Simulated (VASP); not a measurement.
Here is a VASP 6.6.1 calculation.

Contents of POSCAR:

```
Ge
1.0
   -2.6097610844      2.6097610844      1.3598953547
    2.6097610844     -2.6097610844      1.3598953547
    2.6097610844      2.6097610844     -1.3598953547
Ge
2
Direct
    0.2500000000      0.7500000000      0.5000000000
    0.5000000000      0.5000000000      0.0000000000
```

Contents of INCAR.step1:

```
ALGO = Normal
EDIFF = 1E-4
ENCUT = 520
GGA = PE
ISMEAR = 0
LASPH = True
LCHARG = False
LREAL = False
LWAVE = True
NBANDS = 21
NELM = 60
PREC = Accurate
SIGMA = 0.15
```

Contents of INCAR.step2:

```
ALGO = Normal
EDIFF = 1E-6
ENCUT = 520
ISIF = 2
ISMEAR = 0
ISTART = 1
LASPH = True
LCHARG = False
LMIXTAU = True
LREAL = False
LWAVE = False
METAGGA = R2SCAN
NBANDS = 21
NELM = 60
PREC = Accurate
SIGMA = 0.15
```

The input KPOINTS:

```
k-points
0
Gamma
  22 22 22
```

Potentials or basis: VASP PAW PBE potentials, release 64 (Ge_d).

Run with:

```console
$ cat potpaw_PBE.64/Ge_d/POTCAR > POTCAR
$ cp INCAR.step1 INCAR
$ mpirun -np 1 vasp_std > vasp.out
$ cp INCAR.step2 INCAR
$ mpirun -np 1 vasp_std > vasp.out
```

Predict the pressure.

0.6 GPa.

What does it give for the band gap on the k mesh?

Zero (bands 14 and 15 overlap by 5.16 eV).

Stress tensor (GPa, compression positive):
```
-1.04  0.00  0.00
 0.00 -1.04  0.00
 0.00  0.00  3.77
```

Caveat: the PAW data sets were made with another functional, which shifts forces and pressure a little.

Time and hardware: the r2SCAN single point behind this (2 atoms in its input) took 17 min of wall time on one MPI rank of Intel Xeon 6975P-C (Granite Rapids). The host was shared, so the time is rough.
